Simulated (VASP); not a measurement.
# PaS (P-6m2) in VASP: a series of runs, part 2 of 2

VASP 6.6.1. The steps go on from the part before.

## (3) Single point, PBE+U, collinear spin

This run uses another cell than the first one, of 23.40 Å³/atom.

INCAR reads:

```
PREC = Accurate
ENCUT = 520
EDIFF = 1E-7
ISMEAR = 0
SIGMA = 0.05
LREAL = F
LASPH = T
NELM = 150
ALGO = Normal
ISIF = 2
LWAVE = F
LCHARG = T
ISPIN = 2
MAGMOM = 2 0
LORBIT = 11
LMAXMIX = 6
LDAU = T
LDAUTYPE = 2
LDAUL = 3 -1
LDAUU = 3 0
LDAUJ = 0 0
LDAUPRINT = 1
GGA = PE
LELF = T
LVHAR = T
NBANDS = 20
```

KPOINTS reads:

```
Automatic mesh
0
Gamma
  6 6 6
```

POSCAR reads:

```
PaS
1.0
    3.8113163465      0.0000000000      0.0000000000
   -1.9056581732      3.3006967779      0.0000000000
    0.0000000000      0.0000000000      3.7196559258
Pa S
1 1
Direct
    0.0000000000      0.0000000000      0.0000000000
    0.6666666667      0.3333333333      0.5000000000
```

Potentials or basis: VASP PAW PBE potentials, release 64 (Pa, S).

Started as:

```console
cat potpaw_PBE.64/Pa/POTCAR potpaw_PBE.64/S/POTCAR > POTCAR
mpirun -np 1 vasp_std > vasp.out
```

OUTCAR:

```text
PREC = Accurate
   ENCUT = 520
   EDIFF = 1E-7
   ISMEAR = 0
   LREAL = F
   LASPH = T
   NELM = 150
   ISIF = 2
   ISPIN = 2
   LORBIT = 11
   GGA = PE

 ion  position               nearest neighbor table
   1  0.000  0.000  0.000-   2 2.88   2 2.88   2 2.88   2 2.88   2 2.88   2 2.88
   2  0.667  0.333  0.500-   1 2.88   1 2.88   1 2.88   1 2.88   1 2.88   1 2.88

  LATTYP: Found a hexagonal cell.
 ALAT       =     3.8113163465
 C/A-ratio  =     0.9759504559

  Lattice vectors:

 A1 = (   3.8113163465,   0.0000000000,   0.0000000000)
 A2 = (  -1.9056581732,   3.3006967779,   0.0000000000)
 A3 = (   0.0000000000,   0.0000000000,   3.7196559258)

Analysis of symmetry for initial positions (statically):
=====================================================================
 Subroutine PRICEL returns:
 Original cell was already a primitive cell.

 Routine SETGRP: Setting up the symmetry group for a
 hexagonal supercell.

 Subroutine GETGRP returns: Found 12 space group operations
 (whereof 12 operations were pure point group operations)
 out of a pool of 24 trial point group operations.

The static configuration has the point symmetry D_3h.

Analysis of symmetry for dynamics (positions and initial velocities):
=====================================================================
 Subroutine PRICEL returns:
 Original cell was already a primitive cell.

 Routine SETGRP: Setting up the symmetry group for a
 hexagonal supercell.

 Subroutine GETGRP returns: Found 12 space group operations
 (whereof 12 operations were pure point group operations)
 out of a pool of 24 trial point group operations.

The dynamic configuration has the point symmetry D_3h.

Analysis of structural, dynamic, and magnetic symmetry:
=====================================================================
 Subroutine PRICEL returns:
 Original cell was already a primitive cell.

 Routine SETGRP: Setting up the symmetry group for a
[... 169 lines left out ...]
  0.0000  0.0000 -0.0000 -0.0000 -0.0000  0.0257  0.0000
  0.0000 -0.0000  0.0000  0.0000 -0.0000  0.0000  0.0247

 occupancies and eigenvectors

  o =  0.0247  v =  0.0000  0.0000  0.0000  0.0000  0.0000  0.0000  0.0000 -0.0000  0.0000 -0.0000 -0.0000  0.0000 -0.0000  1.0000      0.0000  0.0000  0.0000  0.0000  0.0000  0.0000  0.0000  0.0000  0.0000  0.0000  0.0000  0.0000  0.0000  0.0000
  o =  0.0257  v =  0.0000  0.0000  0.0000  0.0000  0.0000  0.0000  0.0000 -0.0000 -0.1572  0.0000  0.0000  0.0000  0.9876  0.0000      0.0000  0.0000  0.0000  0.0000  0.0000  0.0000  0.0000  0.0000  0.0000  0.0000  0.0000  0.0000  0.0000  0.0000
  o =  0.0257  v =  0.0000  0.0000  0.0000  0.0000  0.0000  0.0000  0.0000  0.0000  0.9876  0.0000  0.0000 -0.0000  0.1572 -0.0000      0.0000  0.0000  0.0000  0.0000  0.0000  0.0000  0.0000  0.0000  0.0000  0.0000  0.0000  0.0000  0.0000  0.0000
  o =  0.0316  v =  0.0000  0.0000  0.0000  0.0000  0.0000  0.0000  0.0000  0.0000  0.0000 -0.0000 -1.0000  0.0000  0.0000  0.0000      0.0000  0.0000  0.0000  0.0000  0.0000  0.0000  0.0000  0.0000  0.0000  0.0000  0.0000  0.0000  0.0000  0.0000
  o =  0.0383  v = -0.0000 -0.0323 -0.0000  0.0000 -0.0000  0.9995  0.0000  0.0000  0.0000  0.0000  0.0000  0.0000  0.0000  0.0000      0.0000  0.0000  0.0000  0.0000  0.0000  0.0000  0.0000  0.0000  0.0000  0.0000  0.0000  0.0000  0.0000  0.0000
  o =  0.0383  v =  0.0000 -0.9995  0.0000 -0.0000 -0.0000 -0.0323  0.0000  0.0000  0.0000  0.0000  0.0000  0.0000  0.0000  0.0000      0.0000  0.0000  0.0000  0.0000  0.0000  0.0000  0.0000  0.0000  0.0000  0.0000  0.0000  0.0000  0.0000  0.0000
  o =  0.0411  v =  0.0000  0.0000  0.0000  0.0000  0.0000  0.0000  0.0000 -0.0000 -0.0000  0.8623 -0.0000 -0.5064 -0.0000  0.0000      0.0000  0.0000  0.0000  0.0000  0.0000  0.0000  0.0000  0.0000  0.0000  0.0000  0.0000  0.0000  0.0000  0.0000
  o =  0.0411  v =  0.0000  0.0000  0.0000  0.0000  0.0000  0.0000  0.0000 -0.0000 -0.0000 -0.5064 -0.0000 -0.8623  0.0000 -0.0000      0.0000  0.0000  0.0000  0.0000  0.0000  0.0000  0.0000  0.0000  0.0000  0.0000  0.0000  0.0000  0.0000  0.0000
  o =  0.0492  v =  0.0000 -0.0000  0.0000 -0.0000 -0.0000 -0.0000 -1.0000  0.0000  0.0000  0.0000  0.0000  0.0000  0.0000  0.0000      0.0000  0.0000  0.0000  0.0000  0.0000  0.0000  0.0000  0.0000  0.0000  0.0000  0.0000  0.0000  0.0000  0.0000
  o =  0.1010  v =  0.0000  0.0000  0.0000  0.0000  0.0000  0.0000  0.0000  1.0000 -0.0000 -0.0000 -0.0000 -0.0000  0.0000  0.0000      0.0000  0.0000  0.0000  0.0000  0.0000  0.0000  0.0000  0.0000  0.0000  0.0000  0.0000  0.0000  0.0000  0.0000
  o =  0.1020  v = -1.0000 -0.0000 -0.0000 -0.0000 -0.0000 -0.0000 -0.0000  0.0000  0.0000  0.0000  0.0000  0.0000  0.0000  0.0000      0.0000  0.0000  0.0000  0.0000  0.0000  0.0000  0.0000  0.0000  0.0000  0.0000  0.0000  0.0000  0.0000  0.0000
  o =  0.1444  v =  0.0000  0.0000 -0.0000 -1.0000  0.0000  0.0000  0.0000  0.0000  0.0000  0.0000  0.0000  0.0000  0.0000  0.0000      0.0000  0.0000  0.0000  0.0000  0.0000  0.0000  0.0000  0.0000  0.0000  0.0000  0.0000  0.0000  0.0000  0.0000
  o =  0.2196  v = -0.0000 -0.0000 -0.8623  0.0000  0.5064  0.0000 -0.0000  0.0000  0.0000  0.0000  0.0000  0.0000  0.0000  0.0000      0.0000  0.0000  0.0000  0.0000  0.0000  0.0000  0.0000  0.0000  0.0000  0.0000  0.0000  0.0000  0.0000  0.0000
  o =  0.2196  v = -0.0000 -0.0000  0.5064 -0.0000  0.8623 -0.0000  0.0000  0.0000  0.0000  0.0000  0.0000  0.0000  0.0000  0.0000      0.0000  0.0000  0.0000  0.0000  0.0000  0.0000  0.0000  0.0000  0.0000  0.0000  0.0000  0.0000  0.0000  0.0000

 number of electron      18.9999999 magnetization       0.7057112

 Free energy of the ion-electron system (eV)
  ---------------------------------------------------
  ext. energy  EPLUGINS =         0.00000000
  ---------------------------------------------------
  free energy    TOTEN  =       -14.38392734 eV

  energy without entropy =      -14.37909882  energy(sigma->0) =      -14.38151308

 E-fermi :  10.2384     XC(G=0): -10.9722

 val. band max:       10.2361994242   @ k =   0.1667   0.0000   0.0000
 cond. band min:      10.2407369042   @ k =   0.0000   0.0000   0.1667
 fundamental gap:      0.0045374800
 Fermi energy:        10.2383876589

 spin component 1

 k-point     1 :       0.0000    0.0000    0.0000
  band No.  band energies     occupation
      1     -33.3171      1.00000
      2      -9.3759      1.00000
      3      -9.1980      1.00000
      4      -9.1980      1.00000
      5      -4.6375      1.00000
      6       5.9453      1.00000
[... 1097 lines left out ...]
     19      15.2531      0.00000
     20      15.2913      0.00000

 [... further k-points ...]

------------------------ aborting loop because EDIFF is reached ----------------------------------------

  FORCE on cell =-STRESS in cart. coord.  units (eV):
  Direction    XX          YY          ZZ          XY          YZ          ZX
  --------------------------------------------------------------------------------------
  -------------------------------------------------------------------------------------
  Total       -2.0261610     -2.0261610     -0.5770771     -0.0000000     -0.0000000      0.0000000
  in kB      -69.3747036    -69.3747036    -19.7588208     -0.0000000     -0.0000000      0.0000000
  external PRESSURE =     -52.8360760 kB  Pullay stress =       0.0000000 kB

 VOLUME and BASIS-vectors are now :
 -----------------------------------------------------------------------------
  energy-cutoff  :      520.00
  volume of cell :       46.79
      direct lattice vectors                 reciprocal lattice vectors
     3.811316346  0.000000000  0.000000000     0.262376541  0.151483167  0.000000000
    -1.905658173  3.300696778  0.000000000     0.000000000  0.302966333  0.000000000
     0.000000000  0.000000000  3.719655926     0.000000000  0.000000000  0.268842070

 POSITION                                       TOTAL-FORCE (eV/Angst)
 -----------------------------------------------------------------------------------
      0.00000      0.00000      0.00000         0.000000     -0.000000      0.000000
      1.90566      1.10023      1.85983        -0.000000      0.000000      0.000000
 -----------------------------------------------------------------------------------
    total drift:                               -0.000000      0.000000      0.000000

  FREE ENERGIE OF THE ION-ELECTRON SYSTEM (eV)
  ---------------------------------------------------
  free  energy   TOTEN  =       -14.3839273366 eV

  energy  without entropy=      -14.3790988222  energy(sigma->0) =      -14.38151308

 total charge

# of ion       s       p       d       f       tot
--------------------------------------------------
    1        2.145   5.903   1.303   1.093  10.444
    2        1.320   2.402   0.000   0.000   3.722
--------------------------------------------------
tot          3.465   8.305   1.303   1.093  14.167

 magnetization (x)

# of ion       s       p       d       f       tot
--------------------------------------------------
    1        0.011   0.018   0.060   0.518   0.608
    2       -0.003  -0.026   0.000   0.000  -0.029
--------------------------------------------------
tot          0.009  -0.008   0.060   0.518   0.579
```

OSZICAR:

```text
N       E                     dE             d eps       ncg     rms          rms(c)
DAV:   1     0.163786325087E+03    0.16379E+03   -0.76067E+03  2248   0.935E+02
DAV:   2     0.610690960525E+01   -0.15768E+03   -0.14460E+03  2320   0.228E+02
DAV:   3    -0.128303761296E+02   -0.18937E+02   -0.18067E+02  2696   0.856E+01
[... 34 lines left out ...]
DAV:  38    -0.143839232264E+02   -0.32448E-05   -0.79801E-06  3364   0.126E-02    0.348E-02
DAV:  39    -0.143839261114E+02   -0.28850E-05   -0.51254E-06  3508   0.116E-02    0.221E-02
DAV:  40    -0.143839270731E+02   -0.96170E-06   -0.29892E-06  3524   0.798E-03    0.119E-02
DAV:  41    -0.143839271976E+02   -0.12449E-06   -0.22208E-06  3548   0.714E-03    0.579E-03
DAV:  42    -0.143839273168E+02   -0.11925E-06   -0.86800E-07  2320   0.380E-03    0.630E-04
DAV:  43    -0.143839273366E+02   -0.19812E-07   -0.15942E-07  1544   0.174E-03
   1 F= -.14383927E+02 E0= -.14381513E+02  d E =-.482851E-02  mag=     0.7056
```

It took 75 s on 1 thread of Intel Xeon 6975P-C (Granite Rapids), shared host; peak memory 0.21 GiB.

What came out:

| Property | Result |
| --- | --- |
| Free energy | -14.3839 eV |
| Pressure | -5.3 GPa |
| Net moment | 0.71 μB per cell |
| Site moments | Pa +0.61; S -0.03 μB |
| Valence electrons inside the program's atomic spheres | Pa 10.44; S 3.72 |

Eigenvalues of the final occupation matrices:
| site | spin | trace | eigenvalues |
| --- | --- | --- | --- |
| site 1 f | 1 | 0.81 | 0.04 0.04 0.05 0.10 0.14 0.22 0.22 |
| site 1 f | 2 | 0.29 | 0.02 0.03 0.03 0.03 0.04 0.04 0.10 |

Caveat: the cell stands under tension; spin-orbit coupling is left out, which moves the levels of the heavy elements.

## (4) Single point, PBE+U, collinear spin

INCAR reads:

```
SYSTEM = PaS
ALGO = Normal
EDIFF = 1E-7
ENCUT = 520
GGA = PE
ISIF = 2
ISMEAR = 0
ISPIN = 2
LASPH = .True.
LCHARG = .True.
LDAU = .True.
LDAUJ = 0 0
LDAUL = 3 -1
LDAUPRINT = 1
LDAUTYPE = 2
LDAUU = 3 0
LELF = .True.
LMAXMIX = 6
LORBIT = 11
LREAL = .False.
LVHAR = .True.
LWAVE = .False.
MAGMOM = 1.02 0
NBANDS = 20
NELM = 150
PREC = Accurate
SIGMA = 0.05
```

KPOINTS reads:

```
k-points
0
Gamma
  10 10 8
  0 0 0
```

POSCAR reads:

```
PaS
1.0
    3.7274545962      0.0000000000      0.0000000000
   -1.8637272981      3.2280703718      0.0000000000
    0.0000000000      0.0000000000      3.9044669639
Pa S
1 1
Direct
    0.0000000000      0.0000000000     -0.0000019177
    0.6666666667      0.3333333333      0.5000019177
```

Potentials or basis: VASP PAW PBE potentials, release 64 (Pa, S).

Started as:

```console
cat potpaw_PBE.64/Pa/POTCAR potpaw_PBE.64/S/POTCAR > POTCAR
mpirun -np 1 vasp_std > vasp.out
```

OUTCAR:

```text
SYSTEM = PaS
   EDIFF = 1E-7
   ENCUT = 520
   GGA = PE
   ISIF = 2
   ISMEAR = 0
   ISPIN = 2
   LASPH = .True.
   LORBIT = 11
   LREAL = .False.
   NELM = 150
   PREC = Accurate

 ion  position               nearest neighbor table
   1  0.000  0.000  1.000-   2 2.91   2 2.91   2 2.91   2 2.91   2 2.91   2 2.91
   2  0.667  0.333  0.500-   1 2.91   1 2.91   1 2.91   1 2.91   1 2.91   1 2.91

  LATTYP: Found a hexagonal cell.
 ALAT       =     3.7274545962
 C/A-ratio  =     1.0474888059

  Lattice vectors:

 A1 = (   3.7274545962,   0.0000000000,   0.0000000000)
 A2 = (  -1.8637272981,   3.2280703718,   0.0000000000)
 A3 = (   0.0000000000,   0.0000000000,   3.9044669639)

Analysis of symmetry for initial positions (statically):
=====================================================================
 Subroutine PRICEL returns:
 Original cell was already a primitive cell.

 Routine SETGRP: Setting up the symmetry group for a
[... 246 lines left out ...]
      6       6.3127      1.00000
[... 1097 lines left out ...]
     19      14.2079      0.00000
     20      15.3924      0.00000

 [... further k-points ...]

------------------------ aborting loop because EDIFF is reached ----------------------------------------

  FORCE on cell =-STRESS in cart. coord.  units (eV):
  Direction    XX          YY          ZZ          XY          YZ          ZX
  --------------------------------------------------------------------------------------
  -------------------------------------------------------------------------------------
  Total       -2.3005123     -2.3005123     -2.1502909      0.0000000     -0.0000000      0.0000000
  in kB      -78.4545310    -78.4545310    -73.3315217      0.0000000     -0.0000000      0.0000000
  external PRESSURE =     -76.7468613 kB  Pullay stress =       0.0000000 kB

 VOLUME and BASIS-vectors are now :
 -----------------------------------------------------------------------------
  energy-cutoff  :      520.00
  volume of cell :       46.98
      direct lattice vectors                 reciprocal lattice vectors
     3.727454596  0.000000000  0.000000000     0.268279592  0.154891295  0.000000000
    -1.863727298  3.228070372  0.000000000     0.000000000  0.309782590  0.000000000
     0.000000000  0.000000000  3.904466964     0.000000000  0.000000000  0.256116906

 POSITION                                       TOTAL-FORCE (eV/Angst)
 -----------------------------------------------------------------------------------
      0.00000      0.00000      3.90446        -0.000000      0.000000      0.000000
      1.86373      1.07602      1.95224         0.000000     -0.000000      0.000000
 -----------------------------------------------------------------------------------
    total drift:                                0.000000     -0.000000      0.008015

  FREE ENERGIE OF THE ION-ELECTRON SYSTEM (eV)
  ---------------------------------------------------
  free  energy   TOTEN  =       -14.4228057412 eV

  energy  without entropy=      -14.4193732700  energy(sigma->0) =      -14.42108951

 total charge

# of ion       s       p       d       f       tot
--------------------------------------------------
    1        2.152   5.900   1.311   1.047  10.409
    2        1.321   2.392   0.000   0.000   3.713
--------------------------------------------------
tot          3.473   8.292   1.311   1.047  14.122

 magnetization (x)

# of ion       s       p       d       f       tot
--------------------------------------------------
    1        0.000   0.000   0.000   0.000   0.001
    2        0.000  -0.000   0.000   0.000  -0.000
--------------------------------------------------
tot          0.000  -0.000   0.000   0.000   0.001
```

Run time: 2.9 min. Hardware: 1 thread of Intel Xeon 6975P-C (Granite Rapids), shared host; peak memory 0.27 GiB.

Results:

```
Free energy                                           : -14.4228 eV
Pressure                                              : -7.7 GPa
Net moment                                            : 0.00 μB per cell
Valence electrons inside the program's atomic spheres : Pa 10.41; S 3.71
```

Eigenvalues of the final occupation matrices:
```tsv
site	spin	trace	eigenvalues
site 1 f	1	0.53	0.03 0.03 0.04 0.09 0.09 0.10 0.14
site 1 f	2	0.53	0.03 0.03 0.04 0.09 0.09 0.10 0.14
```

Caveat: the cell stands under tension; spin-orbit coupling is left out, which moves the levels of the heavy elements.

## (5) Overview

```csv
task,cell,k mesh,cutoff (eV),gap on the mesh (eV),pressure (GPa),moment (μB)
relaxation of shape and atoms at fixed volume,"relaxed from a = 3.726, b = 3.726, c = 3.908 Å, angles 90.0, 90.0, 120.0°, 2 atoms",6 × 6 × 6,600,none,-6.6,0.76
single point,"a = 3.811, b = 3.811, c = 3.720 Å, angles 90.0, 90.0, 120.0°, 2 atoms",6 × 6 × 6,520,none,-5.3,0.71
single point,"a = 3.727, b = 3.727, c = 3.904 Å, angles 90.0, 90.0, 120.0°, 2 atoms",10 × 10 × 8,520,none,-7.7,0.00
```

Alike in all rows: level PBE+U; potentials or basis VASP PAW PBE potentials, release 64 (Pa, S); spin collinear; Pa f U = 3.0 eV; smearing gaussian 0.05 eV.

Caveats: spin-orbit coupling is left out, which moves the levels of the heavy elements; the cell stands under tension (at least some runs).

Absolute energies hang on the potentials; compare differences alone.
